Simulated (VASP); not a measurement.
A run of VASP 6.6.1:

The input INCAR:

```
SYSTEM = AlH3
  PREC = Accurate
  ENCUT = 520
  EDIFF = 1E-6
  ISMEAR = 0
  SIGMA = 0.1
  LREAL = .FALSE.
  LASPH = .TRUE.
  NELM = 100
  ALGO = Normal
  ISIF = 2
  LWAVE = .FALSE.
  LCHARG = .FALSE.
  GGA = PE
  NBANDS = 16
```

Contents of KPOINTS:

```
regular mesh
0
G
  4 4 4
  0 0 0
```

File POSCAR:

```
AlH3
1.0
    2.2374160000      3.9207770000      0.1540040000
   -2.1253740000      3.8560890000     -0.0054930000
    0.1036980000     -2.5164650000      3.9159570000
Al H
2 6
Direct
    0.0257647623     -0.0170240203      0.9883228060
    0.5104647987      0.4862617406      0.5084375071
    0.8351377008      0.6732341963      0.7231480144
    0.1423376880      0.9678837089      0.6645282397
    0.5924632427      0.2978451784      0.8023651318
    0.1514410713      0.3575655895      0.2515085270
    0.8185174979      0.0480528209      0.2807293301
    0.3909092772      0.7090228759      0.2143639653
```

Potentials or basis: VASP PAW PBE potentials, release 64 (Al, H).

Run with:

```console
$ cat potpaw_PBE.64/Al/POTCAR potpaw_PBE.64/H/POTCAR > POTCAR
$ mpirun -np 1 vasp_std > vasp.out
```

Hardware: 1 thread of Intel(R) Xeon(R) 6975P-C (Granite Rapids) (shared host).

Task: Estimate the wall time of this run.

Result: It took 14 s on 1 thread of Intel(R) Xeon(R) 6975P-C (Granite Rapids), on a shared host, peak memory 0.2 GiB. Counts: scf iterations 12, k points 36.
